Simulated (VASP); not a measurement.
Input of a VASP 6.6.1 run:

Contents of INCAR:

```
ALGO = Normal ; EDIFF = 1E-6
ENCUT = 500 ; GGA = PE
GGA_COMPAT = False ; ISIF = 2
ISMEAR = 0 ; LASPH = True
LCHARG = False ; LREAL = False
LWAVE = False ; NBANDS = 15
NELM = 120 ; PREC = Accurate
SIGMA = 0.01
```

Contents of KPOINTS:

```
k-points
0
Gamma
  8 8 8
```

Contents of POSCAR:

```
SrTe
1.0
    0.0000000000      3.3527582055      3.3527582055
    3.3527582055      0.0000000000      3.3527582055
    3.3527582055      3.3527582055      0.0000000000
Sr Te
1 1
Direct
    0.0000000000      0.0000000000      0.0000000000
    0.5000000000      0.5000000000      0.5000000000
```

Potentials or basis: VASP PAW PBE potentials, release 64 (Sr_sv, Te).

Launch:

```console
$ cat potpaw_PBE.64/Sr_sv/POTCAR potpaw_PBE.64/Te/POTCAR > POTCAR
$ mpirun -np 1 vasp_std > vasp.out
```

(1) Estimate the band gap on the k mesh.

(2) Estimate the pressure.

Results:

(1) 1.75 eV, indirect (least direct gap 2.47 eV).

(2) 0.3 GPa.

Caveat: spin-orbit coupling is left out, which moves the levels of the heavy elements.

Run time: the PBE single point behind this (2 atoms in its input) needed 38 s (wall time) on one MPI rank of Intel Xeon 8259CL. The host was shared with other jobs, which can slow a run.
